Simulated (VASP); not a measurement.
# GeS (Pnma) in VASP: single point with PBE

Aim: the single point of GeS with PBE.

All numbers are computed with VASP 6.6.1; they aren't measurements. Logs are shortened: lines on timing, memory, paths and dates and some standing lists are left out, and cuts for length are marked.

### Step 1. The cell of the first run

It takes space group Pnma (No. 62, orthorhombic). Conventional cell: a = 10.785 Å, b = 3.665 Å, c = 4.458 Å, α = 90.00°, β = 90.00°, γ = 90.00°. Ge (site symmetry m) has 3 S at 2.46 Å within 3.2 Å. Within 3.2 Å of S (site symmetry m) lie 3 Ge at 2.46 Å.

### Step 2. Single point, PBE

The input, INCAR:

```
SYSTEM = GeS
PREC = Accurate
ENCUT = 500
EDIFF = 1E-6
ISMEAR = 0
SIGMA = 0.01
LREAL = Auto
LASPH = .TRUE.
NELM = 120
ALGO = Normal
ISIF = 2
LWAVE = .FALSE.
LCHARG = .FALSE.
GGA = PE
NBANDS = 182
GGA_COMPAT = .FALSE.
```

The input, KPOINTS:

```
Automatic mesh
0
Gamma
  2 2 2
  0.5 0.5 0.5
```

The input, POSCAR:

```
GeS
1.0
    0.0000000000      7.3296401304     -4.4582437730
    0.0000000000     -7.3296401304     -4.4582437730
  -10.7854110842      0.0000000000      0.0000000000
Ge S
16 16
Direct
    0.1302420166      0.5052420166      0.1259667781
    0.3802420166      0.2552420166      0.1259667781
    0.8802420166      0.7552420166      0.1259667781
    0.6302420166      0.0052420166      0.1259667781
    0.1197579834      0.2447579834      0.8740332219
    0.3697579834      0.9947579834      0.8740332219
    0.8697579834      0.4947579834      0.8740332219
    0.6197579834      0.7447579834      0.8740332219
    0.0052420166      0.1302420166      0.3740332219
    0.2552420166      0.8802420166      0.3740332219
    0.7552420166      0.3802420166      0.3740332219
    0.5052420166      0.6302420166      0.3740332219
    0.2447579834      0.6197579834      0.6259667781
    0.4947579834      0.3697579834      0.6259667781
    0.9947579834      0.8697579834      0.6259667781
    0.7447579834      0.1197579834      0.6259667781
    0.0612165679      0.4362165679      0.3470718608
    0.3112165679      0.1862165679      0.3470718608
    0.8112165679      0.6862165679      0.3470718608
    0.5612165679      0.9362165679      0.3470718608
    0.1887834321      0.3137834321      0.6529281392
    0.4387834321      0.0637834321      0.6529281392
    0.9387834321      0.5637834321      0.6529281392
    0.6887834321      0.8137834321      0.6529281392
    0.4362165679      0.5612165679      0.1529281392
    0.6862165679      0.3112165679      0.1529281392
    0.1862165679      0.8112165679      0.1529281392
    0.9362165679      0.0612165679      0.1529281392
    0.8137834321      0.1887834321      0.8470718608
    0.0637834321      0.9387834321      0.8470718608
    0.5637834321      0.4387834321      0.8470718608
    0.3137834321      0.6887834321      0.8470718608
```

Potentials or basis: VASP PAW PBE potentials, release 64 (Ge_d, S).

Started as:

```sh
$ cat potpaw_PBE.64/Ge_d/POTCAR potpaw_PBE.64/S/POTCAR > POTCAR
$ mpirun -np 1 vasp_std > vasp.out
```

OUTCAR:

```text
SYSTEM = GeS
   PREC = Accurate
   ENCUT = 500
   EDIFF = 1E-6
   ISMEAR = 0
   LREAL = Auto
   LASPH = .TRUE.
   NELM = 120
   ISIF = 2
   GGA = PE

 ion  position               nearest neighbor table
   1  0.130  0.505  0.126-  25 2.46  27 2.46  17 2.46
   2  0.380  0.255  0.126-  25 2.46  26 2.46  18 2.46
   3  0.880  0.755  0.126-  27 2.46  28 2.46  19 2.46
   4  0.630  0.005  0.126-  26 2.46  28 2.46  20 2.46
   5  0.120  0.245  0.874-  29 2.46  30 2.46  21 2.46
   6  0.370  0.995  0.874-  30 2.46  32 2.46  22 2.46
[... 24 lines left out ...]
  31  0.564  0.439  0.847-   7 2.46   8 2.46  14 2.46
  32  0.314  0.689  0.847-   6 2.46   8 2.46  13 2.46

  LATTYP: Found a base centered orthorhombic cell.
 ALAT       =     8.9164875460
 B/A-ratio  =     1.6440644576
 C/A-ratio  =     1.2096031121

  Lattice vectors:

 A1 = (   0.0000000000,   7.3296401304,  -4.4582437730)
 A2 = (   0.0000000000,  -7.3296401304,  -4.4582437730)
 A3 = ( -10.7854110842,   0.0000000000,   0.0000000000)

Analysis of symmetry for initial positions (statically):
=====================================================================
 Subroutine PRICEL returns following result:

  LATTYP: Found a simple orthorhombic cell.
 ALAT       =     3.6648200652
 B/A-ratio  =     1.2164973160
 C/A-ratio  =     2.9429578785

  Lattice vectors:

 A1 = (   0.0000000000,   3.6648200652,   0.0000000000)
 A2 = (   0.0000000000,   0.0000000000,  -4.4582437730)
 A3 = ( -10.7854110842,   0.0000000000,   0.0000000000)

   4 primitive cells build up your supercell.

 Routine SETGRP: Setting up the symmetry group for a
 base centered orthorhombic supercell.

 Subroutine GETGRP returns: Found  8 space group operations
 (whereof  2 operations were pure point group operations)
 out of a pool of  8 trial point group operations.

The static configuration has the point symmetry S_2 .
 The point group associated with its full space group is D_2h.

Analysis of symmetry for dynamics (positions and initial velocities):
=====================================================================
 Subroutine PRICEL returns following result:

  LATTYP: Found a simple orthorhombic cell.
 ALAT       =     3.6648200652
 B/A-ratio  =     1.2164973160
 C/A-ratio  =     2.9429578785

  Lattice vectors:

 A1 = (   0.0000000000,   3.6648200652,   0.0000000000)
 A2 = (   0.0000000000,   0.0000000000,  -4.4582437730)
 A3 = ( -10.7854110842,   0.0000000000,   0.0000000000)

   4 primitive cells build up your supercell.

 Routine SETGRP: Setting up the symmetry group for a
 base centered orthorhombic supercell.

 Subroutine GETGRP returns: Found  8 space group operations
 (whereof  2 operations were pure point group operations)
 out of a pool of  8 trial point group operations.

The dynamic configuration has the point symmetry S_2 .
 The point group associated with its full space group is D_2h.

 Subroutine INISYM returns: Found  8 space group operations
 (whereof  2 operations are pure point group operations),
 and found     4 'primitive' translations

----------------------------------------------------------------------------------------

                                     Primitive cell

  volume of cell :     176.2192

  direct lattice vectors                    reciprocal lattice vectors
     0.000000000  3.664820065  0.000000000     0.000000000  0.272864692  0.000000000
     0.000000000  0.000000000 -4.458243773     0.000000000  0.000000000 -0.224303571
   -10.785411084  0.000000000  0.000000000    -0.092717838  0.000000000  0.000000000

  length of vectors
     3.664820065  4.458243773 10.785411084     0.272864692  0.224303571  0.092717838

  position of ions in fractional coordinates (direct lattice)
     0.250000000  0.635484033  0.125966778
     0.750000000  0.364515967  0.874033222
     0.750000000  0.135484033  0.374033222
     0.250000000  0.864515967  0.625966778
     0.250000000  0.497433136  0.347071861
     0.750000000  0.502566864  0.652928139
     0.750000000  0.997433136  0.152928139
     0.250000000  0.002566864  0.847071861

  ion indices of the primitive-cell ions
   primitive index   ion index
                 1           1
                 2           5
                 3           9
                 4          13
                 5          17
                 6          21
                 7          25
                 8          32

----------------------------------------------------------------------------------------

 KPOINTS: Automatic mesh

Automatic generation of k-mesh.
 Grid dimensions read from file:
 generate k-points for:    2    2    2

 Generating k-lattice:

  Cartesian coordinates                     Fractional coordinates (reciprocal lattice)
     0.000000000  0.034108087 -0.056075893     0.500000000  0.000000000  0.000000000
     0.000000000 -0.034108087 -0.056075893     0.000000000  0.500000000  0.000000000
    -0.046358919  0.000000000  0.000000000     0.000000000  0.000000000  0.500000000

  Length of vectors
     0.065634346  0.065634346  0.046358919

  Shift w.r.t. Gamma in fractional coordinates (k-lattice)
     0.500000000  0.500000000  0.500000000

 Subroutine IBZKPT returns following result:
 ===========================================

 Found      2 irreducible k-points:

 Following reciprocal coordinates:
            Coordinates               Weight
  0.250000  0.250000  0.250000      4.000000
 -0.250000  0.250000  0.250000      4.000000
   k-points           NKPTS =      2   k-points in BZ     NKDIM =      2   number of bands    NBANDS=    182
   number of dos      NEDOS =    301   number of ions     NIONS =     32
   total plane-waves  NPLWV = 327680
   dimension x,y,z NGX =    64 NGY =   64 NGZ =   80
   dimension x,y,z NGXF=   128 NGYF=  128 NGZF=  160
   ions per type =              16  16
   NGX,Y,Z   is equivalent  to a cutoff of  12.40, 12.40, 12.33 a.u.
   NGXF,Y,Z  is equivalent  to a cutoff of  24.80, 24.80, 24.66 a.u.
 SYSTEM =  GeS
   PREC   = accura    normal or accurate (medium, high low for compatibility)
   ISTART =      0    job   : 0-new  1-cont  2-samecut
   ICHARG =      2    charge: 1-file 2-atom 10-const
   ISPIN  =      1    spin polarized calculation?
   LNONCOLLINEAR =      F non collinear calculations
   LSORBIT =      F    spin-orbit coupling
   LASPH  =      T    aspherical Exc in radial PAW
   ENCUT  =  500.0 eV  36.75 Ry    6.06 a.u.  15.64 15.64 19.66*2*pi/ulx,y,z
   NELM   =    120;   NELMIN=  2; NELMDL= -5     # of ELM steps
   EDIFF  = 0.1E-05   stopping-criterion for ELM
   LREAL  =      T    real-space projection
   EDIFFG = 0.1E-04   stopping-criterion for IOM
   NSW    =      0    number of steps for IOM
   IBRION =     -1    ionic relax: 0-MD 1-quasi-New 2-CG
   NFREE  =      0    steps in history (QN), initial steepest desc. (CG)
   ISIF   =      2    stress and relaxation
   ISYM   =      2    0-nonsym 1-usesym 2-fastsym
   POTIM  = 0.5000    time-step for ionic-motion
   TEBEG  =    0.0;   TEEND  =   0.0 temperature during run
   PSTRESS=    0.0 pullay stress
   NELECT =     320.0000    total number of electrons
   NUPDOWN=      -1.0000    fix difference up-down
   EMIN   =  10.00;   EMAX   =-10.00  energy-range for DOS
   EFERMI =   0.00;   METHOD = LEGACY
   ISMEAR =     0;   SIGMA  =   0.01  broadening in eV -4-tet -1-fermi 0-gaus
   EFERMI_NEDOS =   21; number of points for ismear=-14 and -15
   IALGO  =     38    algorithm
   IMIX   =      4    mixing-type and parameters
     AMIX     =   0.40;   BMIX     =  1.00
     AMIX_MAG =   1.60;   BMIX_MAG =  1.00
  volume/ion in A,a.u.               =      22.03       148.65
  Fermi-wavevector in a.u.,A,eV,Ry     =   1.258212  2.377676 21.539343  1.583097
  Thomas-Fermi vector in A             =   2.391833
   LORBIT       =      0    0 simple, 1 ext, 2 COOP (PROOUT), +10 PAW based schemes
   GGA     = PE    functional components
   LHFCALC =     F    Hartree Fock is set to
   AEXX    =    0.0000 exact exchange contribution
   IVDW    =     0    specifies the selected vdW correction
   LEPSILON=     F    determine dielectric tensor
   LRPA    =     F    only Hartree local field effects (RPA)
 non-spin polarized calculation
 Gauss-broadening in eV      SIGMA  =   0.01
  energy-cutoff  :      500.00
  volume of cell :      704.88
 maximum number of plane-waves:     17906
 NGX is ok and might be reduce to    64

 number of electron     320.0000005 magnetization

 Free energy of the ion-electron system (eV)
  ---------------------------------------------------
  ext. energy  EPLUGINS =         0.00000000
  ---------------------------------------------------
  free energy    TOTEN  =      -146.66155125 eV

  energy without entropy =     -146.66155125  energy(sigma->0) =     -146.66155125

 E-fermi :   4.2274     XC(G=0):  -9.7487

 val. band max:        4.1311565786   @ k =  -0.2500   0.2500   0.2500
 cond. band min:       5.6303668706   @ k =  -0.2500   0.2500   0.2500
 fundamental gap:      1.4992102920
 Fermi energy:         4.2274417402

 k-point     1 :       0.2500    0.2500    0.2500
  band No.  band energies     occupation
      1     -20.1105      2.00000
      2     -20.1103      2.00000
      3     -20.1103      2.00000
      4     -20.1099      2.00000
      5     -20.1099      2.00000
      6     -20.1094      2.00000
[... 164 lines left out ...]
    171       6.9581      0.00000
    172       6.9581      0.00000

 k-point     2 :      -0.2500    0.2500    0.2500
  band No.  band energies     occupation
      1     -20.1101      2.00000
      2     -20.1101      2.00000
      3     -20.1100      2.00000
      4     -20.1091      2.00000
      5     -20.1091      2.00000
      6     -20.1089      2.00000
[... 164 lines left out ...]
    171       6.9113      0.00000
    172       6.9802      0.00000
 [bands above 172 left out]

------------------------ aborting loop because EDIFF is reached ----------------------------------------

  FORCE on cell =-STRESS in cart. coord.  units (eV):
  Direction    XX          YY          ZZ          XY          YZ          ZX
  --------------------------------------------------------------------------------------
  -------------------------------------------------------------------------------------
  Total       -0.5881737     -0.9704942     -0.1684494      0.0000000     -0.0000000      0.0000000
  in kB       -1.3369127     -2.2059230     -0.3828837      0.0000000     -0.0000000      0.0000000
  external PRESSURE =      -1.3085731 kB  Pullay stress =       0.0000000 kB

 VOLUME and BASIS-vectors are now :
 -----------------------------------------------------------------------------
  energy-cutoff  :      500.00
  volume of cell :      704.88
      direct lattice vectors                 reciprocal lattice vectors
     0.000000000  7.329640130 -4.458243773     0.000000000  0.068216173 -0.112151786
     0.000000000 -7.329640130 -4.458243773     0.000000000 -0.068216173 -0.112151786
   -10.785411084  0.000000000  0.000000000    -0.092717838  0.000000000  0.000000000

 POSITION                                       TOTAL-FORCE (eV/Angst)
 -----------------------------------------------------------------------------------
     -1.35860     -2.74862     -2.83314         0.027834      0.000000      0.012629
     -1.35860      0.91621     -2.83314         0.027834      0.000000      0.012629
     -1.35860      0.91621     -7.29139         0.027834      0.000000      0.012629
     -1.35860      4.58103     -2.83314         0.027834      0.000000      0.012629
     -9.42681     -0.91621     -1.62510        -0.027834      0.000000     -0.012629
     -9.42681     -4.58103     -6.08334        -0.027834      0.000000     -0.012629
[... 24 lines left out ...]
     -9.13602      0.91621     -4.46969        -0.027703      0.000000      0.012719
     -9.13602     -2.74862     -4.46969        -0.027703      0.000000      0.012719
 -----------------------------------------------------------------------------------
    total drift:                                0.000000      0.000000      0.000000

  FREE ENERGIE OF THE ION-ELECTRON SYSTEM (eV)
  ---------------------------------------------------
  free  energy   TOTEN  =      -146.6615512455 eV

  energy  without entropy=     -146.6615512455  energy(sigma->0) =     -146.66155125
```

Wall time 14 min (1 thread of Oxide Virtual Turin-like, shared host); peak memory 0.7 GiB.

Results:

| Property | Result |
| --- | --- |
| Free energy | -146.6616 eV |
| Pressure | -0.1 GPa |
| Largest force | 0.031 eV/Å |
| Band gap on the k mesh | 1.50 eV |

Forces on the atoms (eV/Å):
```
Ge   0.028  0.000  0.013
Ge   0.028  0.000  0.013
Ge   0.028  0.000  0.013
Ge   0.028  0.000  0.013
Ge  -0.028  0.000 -0.013
Ge  -0.028  0.000 -0.013
Ge  -0.028  0.000 -0.013
Ge  -0.028  0.000 -0.013
Ge  -0.028  0.000  0.013
Ge  -0.028  0.000  0.013
Ge  -0.028  0.000  0.013
Ge  -0.028  0.000  0.013
Ge   0.028  0.000 -0.013
Ge   0.028  0.000 -0.013
Ge   0.028  0.000 -0.013
Ge   0.028  0.000 -0.013
S   -0.028  0.000 -0.013
S   -0.028  0.000 -0.013
S   -0.028  0.000 -0.013
S   -0.028  0.000 -0.013
S    0.028  0.000  0.013
S    0.028  0.000  0.013
S    0.028  0.000  0.013
S    0.028  0.000  0.013
S    0.028  0.000 -0.013
S    0.028  0.000 -0.013
S    0.028  0.000 -0.013
S    0.028  0.000 -0.013
S   -0.028  0.000  0.013
S   -0.028  0.000  0.013
S   -0.028  0.000  0.013
S   -0.028  0.000  0.013
```

Stress tensor (GPa, compression positive):
```
-0.13  0.00  0.00
 0.00 -0.22  0.00
 0.00  0.00 -0.04
```

Caveat: a shifted mesh leaves out Γ, where band edges can lie. A k mesh can miss the band edges.
